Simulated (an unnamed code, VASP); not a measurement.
# Two plane-wave programs on BaTiO3

```
CELL_PARAMETERS angstrom
3.99980 0.00000 0.00000
0.00000 3.99980 0.00000
0.00000 0.00000 4.01800
ATOMIC_POSITIONS crystal
Ba 0.00000 0.00000 0.00000
Ti 0.50000 0.50000 0.49000
O 0.00000 0.50000 0.51700
O 0.50000 0.00000 0.51700
O 0.50000 0.50000 0.01900
```

Alike in both runs: task relaxation of cell and atoms; functional PBE; k mesh 7 × 7 × 7; occupations fermi-dirac, width 0.05 eV; no spin polarisation.

|  | VASP | unnamed code |
| --- | --- | --- |
| version | VASP 6.6.1 | unnamed code |
| potentials or method | VASP PAW PBE potentials, release 64 (Ba_sv, Ti_sv, O) | unnamed-code PAW |
| plane-wave cutoff (eV) | 600 | 420 |
| valence electrons in the cell | 40 | 40 |

|  | VASP | unnamed code | unnamed code less VASP |
| --- | --- | --- | --- |
| gap on the k mesh at the Fermi level, each at its own relaxed structure (eV) | 1.88 | 1.94 | +0.068 |
| relaxed volume (Å³/atom) | 13.47 | 13.34 | -0.132 |
| relaxed length of the cell vector where the two differ most in proportion (Å) | 4.219 | 4.198 | -0.0212 |

Spin-orbit coupling is off throughout. Noted on the unnamed code's run: odd divisions of the mesh miss points on the zone boundary, where band edges often lie, so the gap on the mesh can be too wide; the plane-wave basis is chosen anew once the cell has moved, so the energies of steps on either side of that aren't comparable.

Time and hardware:

|  | VASP | unnamed code |
| --- | --- | --- |
| wall time | not given | 22 s |
| run on | 1 core | 2 threads |
| processor | Intel Xeon 8259CL | Intel Xeon 6975P-C (Granite Rapids) |
| launch command | `mpirun -np 1 vasp_std > vasp.out` | `dft run input.yaml --threads 2 --pin off --max-ram 5632MiB --backend cpu --events-out ev --progress --plain --runs-dir out` |

Each run was timed once on a shared host, so it is rough. The unnamed code's time covers its whole relaxation, of 12 steps. The unnamed code was a development build.
